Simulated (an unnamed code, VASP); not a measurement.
MoSe2: VASP beside the unnamed code

```
Mo Se
1.0
     3.26469    0.00000    0.00000
    -1.63234    2.82730    0.00000
     0.00000    0.00000   12.69656
Mo Se
2 4
Cartesian
  0.0000 1.8849 3.1741
  1.6323 0.9424 9.5224
  0.0000 1.8849 7.8709
  1.6323 0.9424 1.5227
  0.0000 1.8849 11.1739
  1.6323 0.9424 4.8256
```

Change from the starting cell: film at in-plane strain +0.005.

Alike in both runs: task single point; functional LDA; k mesh 6 × 6 × 2; no spin polarisation.

|  | VASP | unnamed code |
| --- | --- | --- |
| version | VASP 6.6.1 | unnamed code |
| potentials or method | VASP PAW LDA potentials, release 64 (Mo_sv, Se), cutoff 500 eV | all-electron LAPW, scalar-relativistic |
| occupations | gaussian, width 0.01 eV | fixed |

The unnamed code gave:

| Item | Value |
| --- | --- |
| gap on the k mesh at the Fermi level (eV) | 0.74 |
| pressure (GPa) | -0.7 |
| traceless stress, the component that is largest in VASP (GPa) | 0.79 |
| rms of the force components (eV/Å) | 0.002 |

Q: Estimate VASP's values.

A: gap on the k mesh at the Fermi level (eV): 0.73; pressure (GPa): -0.2; traceless stress, the component that is largest in VASP (GPa): 0.89; rms of the force components (eV/Å): 0.035.

LDA's correlation is that of Perdew and Zunger in VASP and of Perdew and Wang (1992) in the unnamed code. Atom by atom the forces differ by 0.034 eV/Å (rms over components). The unnamed code ran all-electron here, and VASP with PAW potentials.

Time and hardware:

- unnamed code: 71 s of wall time on 1 thread of an Intel Xeon Platinum 8488C (Sapphire Rapids), started by `dft run input.yaml --threads 1 --pin off --max-ram 3072MiB --backend cpu --events-out ev --progress --plain --runs-dir out`.

Each run was timed once on a shared host, so it is rough. A run may also have computed things that aren't shown. The unnamed code was a development build. These times show the scale of the cost.
